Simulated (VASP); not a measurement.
# Mg2CdO3 in VASP: notebook

Mg2CdO3 is run at these levels: PBE; tasks: single point, relaxation of cell and atoms.

All numbers are computed with VASP 6.6.1; they aren't measurements. Logs are shortened: lines on timing, memory, paths and dates and some standing lists are left out, and cuts for length are marked.

### Step 1. The cell of the first run

The typed cell holds 6 atoms: a = 5.061 Å, b = 5.061 Å, c = 3.902 Å, α = 90.00°, β = 90.00°, γ = 120.00°.

The cell was generated, and may not be a known phase.

### Step 2. Single point, PBE

The input, INCAR:

```
SYSTEM = Mg2CdO3
ALGO = Normal
EDIFF = 1E-6
ENCUT = 600
GGA = PE
GGA_COMPAT = .False.
ISIF = 2
ISMEAR = 0
LASPH = .True.
LCHARG = .False.
LREAL = .False.
LWAVE = .False.
NBANDS = 26
NELM = 120
PREC = Accurate
SIGMA = 0.15
```

The input, KPOINTS:

```
k-points
0
Gamma
  3 3 2
  0 0 0
```

The input, POSCAR:

```
Mg2CdO3
1.0
    5.0612708476     -0.0000000034      0.0000000000
   -2.5306354209      4.3831891311      0.0000000000
    0.0000000000      0.0000000000      3.9017243031
Mg Cd O
2 1 3
Direct
    0.3333333333      0.6666666667      0.8793529957
    0.6666666667      0.3333333333      0.8793529957
    0.0000000000      0.0000000000      0.3793110908
    0.3333333333      0.6666666667      0.3793502875
    0.6666666667      0.3333333333      0.3793502875
    0.0000000000      0.0000000000      0.8793010029
```

Potentials or basis: VASP PAW PBE potentials, release 64 (Mg, Cd, O).

Command:

```console
$ cat potpaw_PBE.64/Mg/POTCAR potpaw_PBE.64/Cd/POTCAR potpaw_PBE.64/O/POTCAR > POTCAR
$ mpirun -np 1 vasp_std > vasp.out
```

OUTCAR:

```text
SYSTEM = Mg2CdO3
   EDIFF = 1E-6
   ENCUT = 600
   GGA = PE
   ISIF = 2
   ISMEAR = 0
   LASPH = .True.
   LREAL = .False.
   NELM = 120
   PREC = Accurate

 ion  position               nearest neighbor table
   1  0.333  0.667  0.879-   4 1.95   4 1.95   2 2.92   2 2.92   2 2.92   3 3.51   3 3.51   3 3.51
                             3 3.51   3 3.51   3 3.51
   2  0.667  0.333  0.879-   5 1.95   5 1.95   1 2.92   1 2.92   1 2.92   3 3.51   3 3.51   3 3.51
                             3 3.51   3 3.51   3 3.51
   3  0.000  0.000  0.379-   6 1.95   6 1.95   1 3.51   2 3.51   1 3.51   2 3.51   2 3.51   1 3.51
                             1 3.51   2 3.51   1 3.51   2 3.51   1 3.51   2 3.51
   4  0.333  0.667  0.379-   1 1.95   1 1.95
   5  0.667  0.333  0.379-   2 1.95   2 1.95
   6  0.000  0.000  0.879-   3 1.95   3 1.95

  LATTYP: Found a hexagonal cell.
 ALAT       =     5.0612708476
 C/A-ratio  =     0.7708981441

  Lattice vectors:

 A1 = (   5.0612708476,  -0.0000000034,   0.0000000000)
 A2 = (  -2.5306354209,   4.3831891311,   0.0000000000)
 A3 = (   0.0000000000,   0.0000000000,   3.9017243031)

Analysis of symmetry for initial positions (statically):
=====================================================================
 Subroutine PRICEL returns:
 Original cell was already a primitive cell.

 Routine SETGRP: Setting up the symmetry group for a
 hexagonal supercell.

 Subroutine GETGRP returns: Found 12 space group operations
 (whereof 12 operations were pure point group operations)
 out of a pool of 24 trial point group operations.

The static configuration has the point symmetry C_6v.

Analysis of symmetry for dynamics (positions and initial velocities):
=====================================================================
 Subroutine PRICEL returns:
 Original cell was already a primitive cell.

 Routine SETGRP: Setting up the symmetry group for a
 hexagonal supercell.

 Subroutine GETGRP returns: Found 12 space group operations
 (whereof 12 operations were pure point group operations)
 out of a pool of 24 trial point group operations.

The dynamic configuration has the point symmetry C_6v.

 Subroutine INISYM returns: Found 12 space group operations
 (whereof 12 operations are pure point group operations),
 and found     1 'primitive' translations

----------------------------------------------------------------------------------------

                                     Primitive cell

  volume of cell :      86.5578

  direct lattice vectors                    reciprocal lattice vectors
     5.061270848 -0.000000003  0.000000000     0.197578836  0.114072194  0.000000000
    -2.530635421  4.383189131  0.000000000     0.000000000  0.228144388  0.000000000
     0.000000000  0.000000000  3.901724303     0.000000000  0.000000000  0.256296940

  length of vectors
     5.061270848  5.061270848  3.901724303     0.228144388  0.228144388  0.256296940

  position of ions in fractional coordinates (direct lattice)
     0.333333333  0.666666667  0.879352996
     0.666666667  0.333333333  0.879352996
     0.000000000  0.000000000  0.379311091
     0.333333333  0.666666667  0.379350288
     0.666666667  0.333333333  0.379350288
     0.000000000  0.000000000  0.879301003

  ion indices of the primitive-cell ions
   primitive index   ion index
                 1           1
                 2           2
                 3           3
                 4           4
                 5           5
                 6           6

----------------------------------------------------------------------------------------

 KPOINTS: k-points

Automatic generation of k-mesh.
 Grid dimensions read from file:
 generate k-points for:    3    3    2

 Generating k-lattice:

  Cartesian coordinates                     Fractional coordinates (reciprocal lattice)
     0.065859612  0.038024065  0.000000000     0.333333333 -0.000000000  0.000000000
     0.000000000  0.076048129  0.000000000     0.000000000  0.333333333  0.000000000
     0.000000000  0.000000000  0.128148470     0.000000000  0.000000000  0.500000000

  Length of vectors
     0.076048129  0.076048129  0.128148470

  Shift w.r.t. Gamma in fractional coordinates (k-lattice)
     0.000000000  0.000000000  0.000000000

 Subroutine IBZKPT returns following result:
 ===========================================

 Found      6 irreducible k-points:

 Following reciprocal coordinates:
            Coordinates               Weight
  0.000000  0.000000  0.000000      1.000000
  0.333333  0.000000  0.000000      6.000000
  0.333333  0.333333  0.000000      2.000000
  0.000000  0.000000  0.500000      1.000000
  0.333333  0.000000  0.500000      6.000000
  0.333333  0.333333  0.500000      2.000000
   k-points           NKPTS =      6   k-points in BZ     NKDIM =      6   number of bands    NBANDS=     26
   number of dos      NEDOS =    301   number of ions     NIONS =      6
   total plane-waves  NPLWV =  51200
   dimension x,y,z NGX =    40 NGY =   40 NGZ =   32
   dimension x,y,z NGXF=    80 NGYF=   80 NGZF=   64
   ions per type =               2   1   3
   NGX,Y,Z   is equivalent  to a cutoff of  13.14, 13.14, 13.63 a.u.
   NGXF,Y,Z  is equivalent  to a cutoff of  26.28, 26.28, 27.27 a.u.
 SYSTEM =  Mg2CdO3
   PREC   = accura    normal or accurate (medium, high low for compatibility)
   ISTART =      0    job   : 0-new  1-cont  2-samecut
   ICHARG =      2    charge: 1-file 2-atom 10-const
   ISPIN  =      1    spin polarized calculation?
   LNONCOLLINEAR =      F non collinear calculations
   LSORBIT =      F    spin-orbit coupling
   LASPH  =      T    aspherical Exc in radial PAW
   ENCUT  =  600.0 eV  44.10 Ry    6.64 a.u.  10.11 10.11  7.79*2*pi/ulx,y,z
   NELM   =    120;   NELMIN=  2; NELMDL= -5     # of ELM steps
   EDIFF  = 0.1E-05   stopping-criterion for ELM
   LREAL  =      F    real-space projection
   EDIFFG = 0.1E-04   stopping-criterion for IOM
   NSW    =      0    number of steps for IOM
   IBRION =     -1    ionic relax: 0-MD 1-quasi-New 2-CG
   NFREE  =      0    steps in history (QN), initial steepest desc. (CG)
   ISIF   =      2    stress and relaxation
   ISYM   =      2    0-nonsym 1-usesym 2-fastsym
   POTIM  = 0.5000    time-step for ionic-motion
   TEBEG  =    0.0;   TEEND  =   0.0 temperature during run
   PSTRESS=    0.0 pullay stress
   NELECT =      34.0000    total number of electrons
   NUPDOWN=      -1.0000    fix difference up-down
   EMIN   =  10.00;   EMAX   =-10.00  energy-range for DOS
   EFERMI =   0.00;   METHOD = LEGACY
   ISMEAR =     0;   SIGMA  =   0.15  broadening in eV -4-tet -1-fermi 0-gaus
   EFERMI_NEDOS =   21; number of points for ismear=-14 and -15
   IALGO  =     38    algorithm
   IMIX   =      4    mixing-type and parameters
     AMIX     =   0.40;   BMIX     =  1.00
     AMIX_MAG =   1.60;   BMIX_MAG =  1.00
  volume/ion in A,a.u.               =      14.43        97.35
  Fermi-wavevector in a.u.,A,eV,Ry     =   1.198944  2.265676 19.557932  1.437467
  Thomas-Fermi vector in A             =   2.334820
   LORBIT       =      0    0 simple, 1 ext, 2 COOP (PROOUT), +10 PAW based schemes
   GGA     = PE    functional components
   LHFCALC =     F    Hartree Fock is set to
   AEXX    =    0.0000 exact exchange contribution
   IVDW    =     0    specifies the selected vdW correction
   LEPSILON=     F    determine dielectric tensor
   LRPA    =     F    only Hartree local field effects (RPA)
 non-spin polarized calculation
 Gauss-broadening in eV      SIGMA  =   0.15
  energy-cutoff  :      600.00
  volume of cell :       86.56
 maximum number of plane-waves:      2908
   NGX = 21   NGY = 21   NGZ = 15

 number of electron      34.0000000 magnetization

 Free energy of the ion-electron system (eV)
  ---------------------------------------------------
  ext. energy  EPLUGINS =         0.00000000
  ---------------------------------------------------
  free energy    TOTEN  =       -25.40808329 eV

  energy without entropy =      -25.38673010  energy(sigma->0) =      -25.39740670

 E-fermi :   1.6692     XC(G=0):  -9.7684

 val. band max:        1.5676966586   @ k =   0.3333   0.3333   0.5000
 cond. band min:       3.2163670992   @ k =   0.3333   0.0000   0.0000
 fundamental gap:      1.6486704406
 Fermi energy:         1.6691707841

 k-point     1 :       0.0000    0.0000    0.0000
  band No.  band energies     occupation
      1     -16.4557      2.00000
      2     -14.6628      2.00000
      3     -14.0491      2.00000
      4      -5.2563      2.00000
      5      -5.2563      2.00000
      6      -5.2042      2.00000
[... 18 lines left out ...]
     25      12.1562      0.00000
     26      12.8742      0.00000

 k-point     2 :       0.3333    0.0000    0.0000
  band No.  band energies     occupation
      1     -16.4355      2.00000
      2     -14.5476      2.00000
      3     -14.1928      2.00000
      4      -5.2235      2.00000
      5      -5.2066      2.00000
      6      -5.1924      2.00000
[... 18 lines left out ...]
     25      12.1312      0.00000
     26      12.2333      0.00000

 k-point     3 :       0.3333    0.3333    0.0000
  band No.  band energies     occupation
      1     -16.4259      2.00000
      2     -14.3766      2.00000
      3     -14.3766      2.00000
      4      -5.2203      2.00000
      5      -5.2203      2.00000
      6      -5.1302      2.00000
[... 18 lines left out ...]
     25      12.4211      0.00000
     26      12.4225      0.00000

 k-point     4 :       0.0000    0.0000    0.5000
  band No.  band energies     occupation
      1     -15.7825      2.00000
      2     -14.5350      2.00000
      3     -13.9282      2.00000
      4      -7.3622      2.00000
      5      -5.7846      2.00000
      6      -5.7846      2.00000
[... 18 lines left out ...]
     25      10.1982      0.00000
     26      12.7930      0.00000

 k-point     5 :       0.3333    0.0000    0.5000
  band No.  band energies     occupation
      1     -15.7742      2.00000
      2     -14.4036      2.00000
      3     -14.0637      2.00000
      4      -7.3616      2.00000
      5      -5.8825      2.00000
      6      -5.7960      2.00000
[... 18 lines left out ...]
     25      10.8966      0.00000
     26      12.8757      0.00000

 k-point     6 :       0.3333    0.3333    0.5000
  band No.  band energies     occupation
      1     -15.7701      2.00000
      2     -14.2340      2.00000
      3     -14.2340      2.00000
      4      -7.3613      2.00000
      5      -5.8639      2.00000
      6      -5.8639      2.00000
[... 18 lines left out ...]
     25      11.0379      0.00000
     26      11.0379      0.00000

------------------------ aborting loop because EDIFF is reached ----------------------------------------

  FORCE on cell =-STRESS in cart. coord.  units (eV):
  Direction    XX          YY          ZZ          XY          YZ          ZX
  --------------------------------------------------------------------------------------
  -------------------------------------------------------------------------------------
  Total        0.1327880      0.1327880      1.0448504     -0.0000000      0.0000000      0.0000000
  in kB        2.4578931      2.4578931     19.3400836     -0.0000000      0.0000000      0.0000000
  external PRESSURE =       8.0852900 kB  Pullay stress =       0.0000000 kB

 VOLUME and BASIS-vectors are now :
 -----------------------------------------------------------------------------
  energy-cutoff  :      600.00
  volume of cell :       86.56
      direct lattice vectors                 reciprocal lattice vectors
     5.061270848 -0.000000003  0.000000000     0.197578836  0.114072194  0.000000000
    -2.530635421  4.383189131  0.000000000     0.000000000  0.228144388  0.000000000
     0.000000000  0.000000000  3.901724303     0.000000000  0.000000000  0.256296940

 POSITION                                       TOTAL-FORCE (eV/Angst)
 -----------------------------------------------------------------------------------
      0.00000      2.92213      3.43099        -0.000000     -0.000000     -0.000449
      2.53064      1.46106      3.43099        -0.000000      0.000000     -0.000449
      0.00000      0.00000      1.47997        -0.000000     -0.000000     -0.001636
      0.00000      2.92213      1.48012        -0.000000      0.000000     -0.000043
      2.53064      1.46106      1.48012         0.000000      0.000000     -0.000043
      0.00000      0.00000      3.43079        -0.000000     -0.000000      0.002620
 -----------------------------------------------------------------------------------
    total drift:                                0.000000      0.000000      0.001022

  FREE ENERGIE OF THE ION-ELECTRON SYSTEM (eV)
  ---------------------------------------------------
  free  energy   TOTEN  =       -25.4080832897 eV

  energy  without entropy=      -25.3867301019  energy(sigma->0) =      -25.39740670
```

Run time: 17 s. Hardware: 1 thread of Intel Xeon 8481C, shared host; peak memory 0.22 GiB.

What came out:

```yaml
Free_energy: -25.4081 eV
Pressure: 0.8 GPa
Band_gap_on_the_k_mesh: zero (bands 17 and 18 overlap by 0.34 eV)
```

Forces in eV/Å, atoms in the order of the input:
```
Mg   0.000  0.000  0.000
Mg   0.000  0.000  0.000
Cd   0.000  0.000 -0.002
O    0.000  0.000  0.000
O    0.000  0.000  0.000
O    0.000  0.000  0.003
```

Stress tensor (GPa, compression positive):
```
0.25 0.00 0.00
0.00 0.25 0.00
0.00 0.00 1.93
```

Caveat: the k points lie up to 0.81 Å⁻¹ apart, too coarse for converged energies, forces and pressures; semilocal functionals underestimate gaps, and a narrow one can read as zero.

### Step 3. Relaxation of cell and atoms, PBE

This run uses another cell than the first one, of 15.13 Å³/atom.

The input, INCAR:

```
PREC = Accurate
ENCUT = 600
EDIFF = 1E-7
ISMEAR = 0
SIGMA = 0.15
LREAL = False
LASPH = True
NELM = 120
ALGO = Normal
ISIF = 3
LWAVE = False
LCHARG = False
GGA = PE
IBRION = 2
NSW = 36
EDIFFG = -0.08
GGA_COMPAT = False
NELMIN = 4
```

The input, KPOINTS:

```
Automatic mesh
0
Gamma
  3 3 3
```

The input, POSCAR:

```
Mg2CdO3
1.0
    5.0143057700      0.0000000000      0.0000000000
   -2.5071528800      4.3425161800      0.0000000000
    0.0000000000      0.0000000000      4.1704124200
Mg Cd O
2 1 3
Direct
    0.3333333300      0.6666666700      0.0000000000
    0.6666666700      0.3333333300      0.0000000000
    0.0000000000      0.0000000000      0.0000000000
    0.5000000000      0.0000000000      0.5000000000
    0.0000000000      0.5000000000      0.5000000000
    0.5000000000      0.5000000000      0.5000000000
```

Potentials or basis: VASP PAW PBE potentials, release 64 (Mg, Cd, O).

Command:

```console
$ cat potpaw_PBE.64/Mg/POTCAR potpaw_PBE.64/Cd/POTCAR potpaw_PBE.64/O/POTCAR > POTCAR
$ mpirun -np 1 vasp_std > vasp.out
```

OUTCAR:

```text
PREC = Accurate
   ENCUT = 600
   EDIFF = 1E-7
   ISMEAR = 0
   LREAL = False
   LASPH = True
   NELM = 120
   ISIF = 3
   GGA = PE
   IBRION = 2
   NSW = 36
   EDIFFG = -0.08
   NELMIN = 4

 ion  position               nearest neighbor table
   1  0.333  0.667  0.000-   4 2.54   4 2.54   5 2.54   5 2.54   6 2.54   6 2.54   3 2.90   2 2.90
                             2 2.90   3 2.90   3 2.90   2 2.90
   2  0.667  0.333  0.000-   4 2.54   4 2.54   5 2.54   5 2.54   6 2.54   6 2.54   3 2.90   1 2.90
                             1 2.90   3 2.90   3 2.90   1 2.90
   3  0.000  0.000  0.000-   1 2.90   2 2.90   1 2.90   2 2.90   2 2.90   1 2.90
   4  0.500  0.000  0.500-   1 2.54   2 2.54   1 2.54   2 2.54
   5  0.000  0.500  0.500-   1 2.54   2 2.54   1 2.54   2 2.54
   6  0.500  0.500  0.500-   1 2.54   2 2.54   1 2.54   2 2.54

  LATTYP: Found a hexagonal cell.
 ALAT       =     5.0143057700
 C/A-ratio  =     0.8317028541

  Lattice vectors:

 A1 = (   5.0143057700,   0.0000000000,   0.0000000000)
 A2 = (  -2.5071528800,   4.3425161800,   0.0000000000)
 A3 = (   0.0000000000,   0.0000000000,   4.1704124200)

Analysis of symmetry for initial positions (statically):
=====================================================================
 Subroutine PRICEL returns:
 Original cell was already a primitive cell.

 Routine SETGRP: Setting up the symmetry group for a
 hexagonal supercell.
[... 142 lines left out ...]
  energy-cutoff  :      600.00
  volume of cell :       90.81
 maximum number of plane-waves:      3044
   NGX = 21   NGY = 21   NGZ = 17

--------------------------------------- Ionic step        1  -------------------------------------------

 number of electron      34.0000012 magnetization

 Free energy of the ion-electron system (eV)
  ---------------------------------------------------
  ext. energy  EPLUGINS =         0.00000000
  ---------------------------------------------------
  free energy    TOTEN  =       -19.87464697 eV

  energy without entropy =      -19.85223507  energy(sigma->0) =      -19.86344102

 E-fermi :   1.6377     XC(G=0):  -9.7873

 val. band max:        1.5341673874   @ k =   0.3333   0.3333   0.3333
 cond. band min:       1.7205922941   @ k =   0.3333   0.3333   0.0000
 fundamental gap:      0.1864249066
 Fermi energy:         1.6377136260
[... 406 lines left out ...]
  FREE ENERGIE OF THE ION-ELECTRON SYSTEM (eV)
  ---------------------------------------------------
  free  energy   TOTEN  =       433.6148241210 eV

  energy  without entropy=      433.6543018365  energy(sigma->0) =      433.63456298

[... ionic steps 4 to 9 ...]

--------------------------------------- Ionic step       10  -------------------------------------------

 number of electron      34.0000012 magnetization

------------------------ aborting loop because EDIFF is reached ----------------------------------------
[... 226 lines left out ...]
--------------------------------------- Ionic step       12  -------------------------------------------

 number of electron      34.0000024 magnetization

 Free energy of the ion-electron system (eV)
  ---------------------------------------------------
  ext. energy  EPLUGINS =         0.00000000
  ---------------------------------------------------
  free energy    TOTEN  =       -27.85804990 eV

  energy without entropy =      -27.78308730  energy(sigma->0) =      -27.82056860

 E-fermi :   2.2166     XC(G=0): -10.7433

 val. band max:        2.1894014170   @ k =   0.3333   0.0000   0.3333
 cond. band min:       2.2485499271   @ k =   0.0000   0.0000   0.3333
 fundamental gap:      0.0591485101
 Fermi energy:         2.2166249155
[... 175 lines left out ...]
  FREE ENERGIE OF THE ION-ELECTRON SYSTEM (eV)
  ---------------------------------------------------
  free  energy   TOTEN  =       -27.8580498989 eV

  energy  without entropy=      -27.7830872999  energy(sigma->0) =      -27.82056860

 reached required accuracy - stopping structural energy minimisation
```

It took 6.6 min on 1 thread of Intel Xeon 8481C, shared host; peak memory 0.25 GiB.

Results:

- Free energy: -27.8580 eV
- Relaxed volume: 11.97 Å³/atom
- Relaxed cell: a = 5.454 Å, b = 5.454 Å, c = 2.789 Å, α = 90.00°, β = 90.00°, γ = 120.00°
- Space group after relaxing (to 0.1 Å): P6/mmm (No. 191)
- Pressure after relaxing: -0.3 GPa
- Band gap on the k mesh: zero (bands 17 and 18 overlap by 0.20 eV)

Final structure:
```yaml
crystal:
  lattice:
    - [5.45373, 0.00000, 0.00000]
    - [-2.72687, 4.72307, 0.00000]
    - [0.00000, 0.00000, 2.78877]
  atoms:
    - { symbol: Mg, position: [0.33333, 0.66667, 0.00000] }
    - { symbol: Mg, position: [0.66667, 0.33333, 0.00000] }
    - { symbol: Cd, position: [0.00000, 0.00000, 0.00000] }
    - { symbol: O, position: [0.50000, 0.00000, 0.50000] }
    - { symbol: O, position: [0.00000, 0.50000, 0.50000] }
    - { symbol: O, position: [0.50000, 0.50000, 0.50000] }
```

Caveat: the k points lie up to 0.75 Å⁻¹ apart in the final cell; the volume moved by over 15 % at a fixed basis, so the end points are rough; semilocal functionals underestimate gaps, and a narrow one can read as zero.

The gap in the log of VASP goes by the Fermi energy; the results here count the filled bands.